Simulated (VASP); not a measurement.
## TaN: single point with LDA+U

TaN:

```xyz
2
Lattice="2.9380 0.0000 0.0000 -1.4690 2.5444 0.0000 0.0000 0.0000 2.8830" Properties=species:S:1:pos:R:3 pbc="T T T"
Ta    0.0000    1.6963    1.4415
N     0.0000    0.0000    0.0000
```

| Item | Value |
| --- | --- |
| Program | VASP 6.6.1 |
| Task | single point |
| Functional | LDA |
| Potentials or basis | VASP PAW LDA potentials, release 64 (Ta_pv, N) |
| Cutoff | 600 eV |
| k mesh | 7 × 7 × 7 |
| Occupations | gaussian, width 0.05 eV |
| Spin | collinear spin |
| Starting moments | [2.0, 0.0] μB |
| Hubbard terms | Ta d U = 7.0 eV |
| Dipole correction | no |
| Further INCAR settings | ALGO = Normal; EDIFF = 1e-06; NBANDS = 19 |

| Quantity | Value |
| --- | --- |
| Pressure | 13.5 GPa |
| Band gap on the k mesh | zero (filled and empty bands touch) |
| Net moment | 0.00 μB per cell |
| Valence electrons inside the program's atomic spheres | Ta 8.84; N 3.74 |

Stress tensor (GPa, compression positive):
```
13.07  0.00  0.00
 0.00 13.07  0.00
 0.00  0.00 14.36
```

Levels at points of the mesh, in eV from the Fermi level:
Spin up:
```
           k point  band 4  band 5  band 6  band 7  band 8  band 9  band 10  band 11  band 12  band 13
(0.00, 0.00, 0.00)  -18.25   -4.84   -4.84   -4.57   -3.51    1.50     3.40     3.40     4.65     4.65
```
Spin down:
| k point | band 5 | band 6 | band 7 | band 8 | band 9 | band 10 | band 11 | band 12 |
| --- | --- | --- | --- | --- | --- | --- | --- | --- |
| (0.00, 0.00, 0.00) | -4.84 | -4.84 | -4.57 | -3.51 | 1.50 | 3.40 | 3.40 | 4.65 |

Eigenvalues of the final occupation matrices:
```tsv
site	spin	trace	eigenvalues
site 1 d	1	1.13	0.16 0.16 0.25 0.25 0.31
site 1 d	2	1.13	0.17 0.17 0.25 0.25 0.31
```

It took 23 s on 1 thread of Intel Xeon 8481C, with other jobs on the host, peak memory 0.15 GiB.

Caveat: the cell stands under pressure; spin-orbit coupling is left out, which moves the levels of the heavy elements.
